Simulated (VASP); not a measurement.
# IrO (P4/mmm) in VASP: single point with PBE

Aim: the single point of IrO with PBE.

Everything below comes from runs of VASP 6.6.1. Logs are shortened: lines on timing, memory, paths and dates and some standing lists are left out, and cuts for length are marked.

### Step 1. The cell of the first run

It takes space group P4/mmm (No. 123, tetragonal). Conventional cell: a = 4.076 Å, b = 4.076 Å, c = 4.012 Å, α = 90.00°, β = 90.00°, γ = 90.00°. Ir (site symmetry 4/mmm) has 4 O at 2.04 Å within 2.7 Å. Within 2.7 Å of Ir (site symmetry mmm) lie 2 O at 2.01 Å. O (site symmetry 4/mmm) has 4 O at 2.04 Å within 2.7 Å. Within 2.7 Å of O (site symmetry mmm) lie 4 Ir at 2.01 to 2.04 Å and 2 O at 2.04 Å.

The cell was generated, and may not be a known phase.

### Step 2. Single point, PBE, collinear spin

INCAR reads:

```
SYSTEM = IrO
PREC = Accurate
ENCUT = 700
EDIFF = 1E-6
ISMEAR = 0
SIGMA = 0.1
LREAL = .FALSE.
LASPH = .TRUE.
NELM = 200
ALGO = Normal
ISIF = 2
LWAVE = .FALSE.
LCHARG = .FALSE.
ISPIN = 2
MAGMOM = 1 -1 -1 0 0 0
LORBIT = 11
LMAXMIX = 4
GGA = PE
NBANDS = 48
GGA_COMPAT = .FALSE.
```

KPOINTS reads:

```
Automatic mesh
0
G
  4 4 4
  0 0 0
```

POSCAR reads:

```
IrO
1.0
    4.0762882100      0.0000000000      0.0000000000
    0.0000000000      4.0762882100      0.0000000000
    0.0000000000      0.0000000000      4.0121020000
Ir O
3 3
Direct
    0.5000000000      0.5000000000      0.5000000000
    0.5000000000      0.0000000000      0.0000000000
    0.0000000000      0.5000000000      0.0000000000
    0.0000000000      0.0000000000      0.5000000000
    0.5000000000      0.0000000000      0.5000000000
    0.0000000000      0.5000000000      0.5000000000
```

Potentials or basis: VASP PAW PBE potentials, release 64 (Ir_sv_GW, O).

Launch:

```console
> cat potpaw_PBE.64/Ir_sv_GW/POTCAR potpaw_PBE.64/O/POTCAR > POTCAR
> mpirun -np 1 vasp_std > vasp.out
```

OUTCAR:

```text
SYSTEM = IrO
   PREC = Accurate
   ENCUT = 700
   EDIFF = 1E-6
   ISMEAR = 0
   LREAL = .FALSE.
   LASPH = .TRUE.
   NELM = 200
   ISIF = 2
   ISPIN = 2
   LORBIT = 11
   GGA = PE

 ion  position               nearest neighbor table
   1  0.500  0.500  0.500-   5 2.04   6 2.04   5 2.04   6 2.04   2 2.86   3 2.86   2 2.86   2 2.86
                             2 2.86   3 2.86   3 2.86   3 2.86
   2  0.500  0.000  0.000-   5 2.01   5 2.01   1 2.86   1 2.86   1 2.86   1 2.86   3 2.88   3 2.88
                             3 2.88   3 2.88
   3  0.000  0.500  0.000-   6 2.01   6 2.01   1 2.86   1 2.86   1 2.86   1 2.86   2 2.88   2 2.88
                             2 2.88   2 2.88
   4  0.000  0.000  0.500-
   5  0.500  0.000  0.500-   2 2.01   2 2.01   1 2.04   1 2.04
   6  0.000  0.500  0.500-   3 2.01   3 2.01   1 2.04   1 2.04

  LATTYP: Found a simple tetragonal cell.
 ALAT       =     4.0762882100
 C/A-ratio  =     0.9842537606

  Lattice vectors:

 A1 = (   4.0762882100,   0.0000000000,   0.0000000000)
 A2 = (   0.0000000000,   4.0762882100,   0.0000000000)
 A3 = (   0.0000000000,   0.0000000000,   4.0121020000)

Analysis of symmetry for initial positions (statically):
=====================================================================
 Subroutine PRICEL returns:
 Original cell was already a primitive cell.

 Routine SETGRP: Setting up the symmetry group for a
 simple tetragonal supercell.

 Subroutine GETGRP returns: Found 16 space group operations
 (whereof 16 operations were pure point group operations)
 out of a pool of 16 trial point group operations.

The static configuration has the point symmetry D_4h.

Analysis of symmetry for dynamics (positions and initial velocities):
=====================================================================
 Subroutine PRICEL returns:
 Original cell was already a primitive cell.

 Routine SETGRP: Setting up the symmetry group for a
 simple tetragonal supercell.

 Subroutine GETGRP returns: Found 16 space group operations
 (whereof 16 operations were pure point group operations)
 out of a pool of 16 trial point group operations.

The dynamic configuration has the point symmetry D_4h.

Analysis of structural, dynamic, and magnetic symmetry:
=====================================================================
 Subroutine PRICEL returns:
 Original cell was already a primitive cell.

 Routine SETGRP: Setting up the symmetry group for a
 simple tetragonal supercell.

 Subroutine GETGRP returns: Found 16 space group operations
 (whereof 16 operations were pure point group operations)
 out of a pool of 16 trial point group operations.

The overall configuration has the point symmetry D_4h.

 Subroutine INISYM returns: Found 16 space group operations
 (whereof 16 operations are pure point group operations),
 and found     1 'primitive' translations

----------------------------------------------------------------------------------------

                                     Primitive cell

  volume of cell :      66.6656

  direct lattice vectors                    reciprocal lattice vectors
     4.076288210  0.000000000  0.000000000     0.245321221  0.000000000  0.000000000
     0.000000000  4.076288210  0.000000000     0.000000000  0.245321221  0.000000000
     0.000000000  0.000000000  4.012102000     0.000000000  0.000000000  0.249245907

  length of vectors
     4.076288210  4.076288210  4.012102000     0.245321221  0.245321221  0.249245907

  position of ions in fractional coordinates (direct lattice)
     0.500000000  0.500000000  0.500000000
     0.500000000  0.000000000  0.000000000
     0.000000000  0.500000000  0.000000000
     0.000000000  0.000000000  0.500000000
     0.500000000  0.000000000  0.500000000
     0.000000000  0.500000000  0.500000000
[... 39 lines left out ...]
  0.250000  0.000000  0.000000      4.000000
  0.500000  0.000000  0.000000      2.000000
  0.250000  0.250000  0.000000      4.000000
  0.500000  0.250000  0.000000      4.000000
  0.500000  0.500000  0.000000      1.000000
[... 10 lines left out ...]
  0.500000  0.250000  0.500000      4.000000
  0.500000  0.500000  0.500000      1.000000
   k-points           NKPTS =     18   k-points in BZ     NKDIM =     18   number of bands    NBANDS=     48
   number of dos      NEDOS =    301   number of ions     NIONS =      6
   total plane-waves  NPLWV =  46656
   dimension x,y,z NGX =    36 NGY =   36 NGZ =   36
   dimension x,y,z NGXF=    72 NGYF=   72 NGZF=   72
   ions per type =               3   3
   NGX,Y,Z   is equivalent  to a cutoff of  14.68, 14.68, 14.92 a.u.
   NGXF,Y,Z  is equivalent  to a cutoff of  29.36, 29.36, 29.83 a.u.
 SYSTEM =  IrO
   PREC   = accura    normal or accurate (medium, high low for compatibility)
   ISTART =      0    job   : 0-new  1-cont  2-samecut
   ICHARG =      2    charge: 1-file 2-atom 10-const
   ISPIN  =      2    spin polarized calculation?
   LNONCOLLINEAR =      F non collinear calculations
   LSORBIT =      F    spin-orbit coupling
   LASPH  =      T    aspherical Exc in radial PAW
   ENCUT  =  700.0 eV  51.45 Ry    7.17 a.u.   8.79  8.79  8.66*2*pi/ulx,y,z
   NELM   =    200;   NELMIN=  2; NELMDL= -5     # of ELM steps
   EDIFF  = 0.1E-05   stopping-criterion for ELM
   LREAL  =      F    real-space projection
   EDIFFG = 0.1E-04   stopping-criterion for IOM
   NSW    =      0    number of steps for IOM
   IBRION =     -1    ionic relax: 0-MD 1-quasi-New 2-CG
   NFREE  =      0    steps in history (QN), initial steepest desc. (CG)
   ISIF   =      2    stress and relaxation
   ISYM   =      2    0-nonsym 1-usesym 2-fastsym
   POTIM  = 0.5000    time-step for ionic-motion
   TEBEG  =    0.0;   TEEND  =   0.0 temperature during run
   PSTRESS=    0.0 pullay stress
   NELECT =      69.0000    total number of electrons
   NUPDOWN=      -1.0000    fix difference up-down
   EMIN   =  10.00;   EMAX   =-10.00  energy-range for DOS
   EFERMI =   0.00;   METHOD = LEGACY
   ISMEAR =     0;   SIGMA  =   0.10  broadening in eV -4-tet -1-fermi 0-gaus
   EFERMI_NEDOS =   21; number of points for ismear=-14 and -15
   IALGO  =     38    algorithm
   IMIX   =      4    mixing-type and parameters
     AMIX     =   0.40;   BMIX     =  1.00
     AMIX_MAG =   1.60;   BMIX_MAG =  1.00
  volume/ion in A,a.u.               =      11.11        74.98
  Fermi-wavevector in a.u.,A,eV,Ry     =   1.655988  3.129364 37.311223  2.742298
  Thomas-Fermi vector in A             =   2.743990
   LORBIT       =     11    0 simple, 1 ext, 2 COOP (PROOUT), +10 PAW based schemes
   GGA     = PE    functional components
   LHFCALC =     F    Hartree Fock is set to
   AEXX    =    0.0000 exact exchange contribution
   IVDW    =     0    specifies the selected vdW correction
   LEPSILON=     F    determine dielectric tensor
   LRPA    =     F    only Hartree local field effects (RPA)
 spin polarized calculation
 Gauss-broadening in eV      SIGMA  =   0.10
  energy-cutoff  :      700.00
  volume of cell :       66.67
 maximum number of plane-waves:      2833
 NGX is ok and might be reduce to    36

 number of electron      68.9999996 magnetization       0.0004387

 number of electron      68.9999996 magnetization      -0.0002895

 Free energy of the ion-electron system (eV)
  ---------------------------------------------------
  ext. energy  EPLUGINS =         0.00000000
  ---------------------------------------------------
  free energy    TOTEN  =       -36.61880113 eV

  energy without entropy =      -36.55450920  energy(sigma->0) =      -36.58665516

 E-fermi :   9.6027     XC(G=0): -13.4736

 val. band max:        9.6002848278   @ k =   0.5000   0.2500   0.2500
 cond. band min:       9.6291120221   @ k =   0.0000   0.0000   0.5000
 fundamental gap:      0.0288271943
 Fermi energy:         9.6026647799

 spin component 1

 k-point     1 :       0.0000    0.0000    0.0000
  band No.  band energies     occupation
      1     -83.4358      1.00000
      2     -82.7504      1.00000
      3     -82.7327      1.00000
      4     -40.3926      1.00000
      5     -40.3926      1.00000
      6     -40.2678      1.00000
[... 871 lines left out ...]
     45      17.9601      0.00000
     46      18.6866      0.00000
 Fermi energy:         9.6026647799

 spin component 2

 k-point     1 :       0.0000    0.0000    0.0000
  band No.  band energies     occupation
      1     -83.4359      1.00000
      2     -82.7504      1.00000
      3     -82.7327      1.00000
      4     -40.3927      1.00000
      5     -40.3927      1.00000
      6     -40.2679      1.00000
[... 871 lines left out ...]
     45      17.9601      0.00000
     46      18.6865      0.00000
 [bands above 46 left out]

------------------------ aborting loop because EDIFF is reached ----------------------------------------

  FORCE on cell =-STRESS in cart. coord.  units (eV):
  Direction    XX          YY          ZZ          XY          YZ          ZX
  --------------------------------------------------------------------------------------
  -------------------------------------------------------------------------------------
  Total        8.0244016      8.0244016      4.8899194      0.0000000      0.0000000      0.0000000
  in kB      192.8508287    192.8508287    117.5196680      0.0000000      0.0000000      0.0000000
  external PRESSURE =     167.7404418 kB  Pullay stress =       0.0000000 kB

 VOLUME and BASIS-vectors are now :
 -----------------------------------------------------------------------------
  energy-cutoff  :      700.00
  volume of cell :       66.67
      direct lattice vectors                 reciprocal lattice vectors
     4.076288210  0.000000000  0.000000000     0.245321221  0.000000000  0.000000000
     0.000000000  4.076288210  0.000000000     0.000000000  0.245321221  0.000000000
     0.000000000  0.000000000  4.012102000     0.000000000  0.000000000  0.249245907

 POSITION                                       TOTAL-FORCE (eV/Angst)
 -----------------------------------------------------------------------------------
      2.03814      2.03814      2.00605         0.000000      0.000000      0.000000
      2.03814      0.00000      0.00000         0.000000      0.000000      0.000000
      0.00000      2.03814      0.00000         0.000000      0.000000      0.000000
      0.00000      0.00000      2.00605         0.000000      0.000000      0.000000
      2.03814      0.00000      2.00605         0.000000      0.000000      0.000000
      0.00000      2.03814      2.00605         0.000000      0.000000      0.000000
 -----------------------------------------------------------------------------------
    total drift:                                0.000000      0.000000     -0.000000

  FREE ENERGIE OF THE ION-ELECTRON SYSTEM (eV)
  ---------------------------------------------------
  free  energy   TOTEN  =       -36.6188011255 eV

  energy  without entropy=      -36.5545091998  energy(sigma->0) =      -36.58665516

 total charge

# of ion       s       p       d       f       tot
--------------------------------------------------
    1        3.335   6.084   6.410   0.039  15.868
    2        3.463   6.061   6.375   0.026  15.925
    3        3.463   6.061   6.375   0.026  15.925
    4        1.639   3.147   0.000   0.000   4.786
    5        1.579   3.383   0.000   0.000   4.962
    6        1.579   3.383   0.000   0.000   4.962
--------------------------------------------------
tot         15.058  28.120  19.160   0.091  62.429

 magnetization (x)

# of ion       s       p       d       f       tot
--------------------------------------------------
    1       -0.000  -0.000  -0.000  -0.000  -0.000
    2       -0.000  -0.000  -0.000  -0.000  -0.000
    3       -0.000  -0.000  -0.000  -0.000  -0.000
    4        0.000   0.000   0.000   0.000   0.000
    5       -0.000  -0.000   0.000   0.000  -0.000
    6       -0.000  -0.000   0.000   0.000  -0.000
--------------------------------------------------
tot         -0.000   0.000  -0.000  -0.000  -0.000
```

Run time: 3.2 min. Hardware: 1 thread of Intel Xeon Platinum 8488C (Sapphire Rapids), shared host; peak memory 0.32 GiB.

What came out:

- Free energy: -36.6188 eV
- Pressure: 16.8 GPa
- Net moment: 0.00 μB per cell
- Valence electrons inside the program's atomic spheres: Ir 15.87, 15.93 (each value once); O 4.79, 4.96 (each value once)

Levels at points of the mesh, in eV from the Fermi level:
Spin up:
| k point | band 32 | band 33 | band 34 | band 35 | band 36 | band 37 |
| --- | --- | --- | --- | --- | --- | --- |
| (0.00, 0.00, 0.00) | -1.17 | 0.24 | 0.61 | 0.62 | 0.62 | 0.98 |
| (0.50, 0.00, 0.00) | -1.59 | -1.24 | -1.16 | -0.41 | -0.05 | 0.62 |
| (0.50, 0.50, 0.00) | -0.96 | -0.96 | -0.95 | -0.06 | -0.03 | 0.25 |
| (0.00, 0.00, 0.50) | -0.15 | -0.15 | -0.06 | 0.03 | 1.10 | 1.10 |
| (0.50, 0.00, 0.50) | -1.05 | -0.58 | -0.39 | -0.39 | 0.03 | 1.03 |
| (0.50, 0.50, 0.50) | -0.51 | 0.07 | 0.07 | 0.12 | 0.45 | 1.49 |
Spin down:
```
           k point  band 31  band 32  band 33  band 34  band 35  band 36  band 37  band 38
(0.00, 0.00, 0.00)    -1.44    -1.17     0.24     0.61     0.62     0.62     0.98     0.98
(0.50, 0.00, 0.00)    -1.92    -1.59    -1.24    -1.16    -0.41    -0.05     0.62     0.98
(0.50, 0.50, 0.00)    -1.52    -0.96    -0.96    -0.95    -0.06    -0.02     0.25     0.25
(0.00, 0.00, 0.50)    -0.89    -0.15    -0.15    -0.06     0.03     1.10     1.10     1.28
(0.50, 0.00, 0.50)    -1.16    -1.05    -0.58    -0.39    -0.39     0.03     1.03     1.22
(0.50, 0.50, 0.50)    -0.75    -0.51     0.07     0.07     0.12     0.45     1.49     2.65
```

Caveat: the k points lie up to 0.39 Å⁻¹ apart; spin-orbit coupling is left out, which moves the levels of the heavy elements.
